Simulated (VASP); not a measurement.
Ti2O, 3 atoms in the cell. Symmetry: P-3m1, No. 164, trigonal system. The conventional cell has a = 2.919 Å, b = 2.919 Å, c = 4.713 Å, α = 90.00°, β = 90.00°, γ = 120.00°. Within 2.8 Å of Ti (site symmetry 3m) lie 3 O at 2.14 Å and 3 Ti at 2.68 Å. Within 2.8 Å of O (site symmetry -3m) lie 6 Ti at 2.14 Å. 

| Item | Value |
| --- | --- |
| Program | VASP 6.6.1 |
| Task | single point |
| Functional | r2SCAN |
| Potentials or basis | VASP PAW PBE potentials, release 64 (Ti_sv, O) |
| Cutoff | 660 eV |
| k mesh | 18 × 18 × 10 |
| Occupations | methfessel-paxton, width 0.1 eV |
| Spin | no spin polarisation |
| Dipole correction | no |
| Further INCAR settings | ALGO = Normal; EDIFF = 1e-06; NBANDS = 22 |

Potentials or basis: VASP PAW PBE potentials, release 64 (Ti_sv, O).

Launch:

```console
$ cat potpaw_PBE.64/Ti_sv/POTCAR potpaw_PBE.64/O/POTCAR > POTCAR
$ cp INCAR.step1 INCAR
$ mpirun -np 1 vasp_std > vasp.out
$ cp INCAR.step2 INCAR
$ mpirun -np 1 vasp_std > vasp.out
```

Hardware: 1 thread of AMD EPYC 9755 128-Core Processor, with other jobs on the host.

Problem. Estimate the wall time of this run.

Solution. Wall time 28 min on 1 thread of AMD EPYC 9755 128-Core Processor (shared host), peak memory 0.38 GiB. Counts: k points 330.
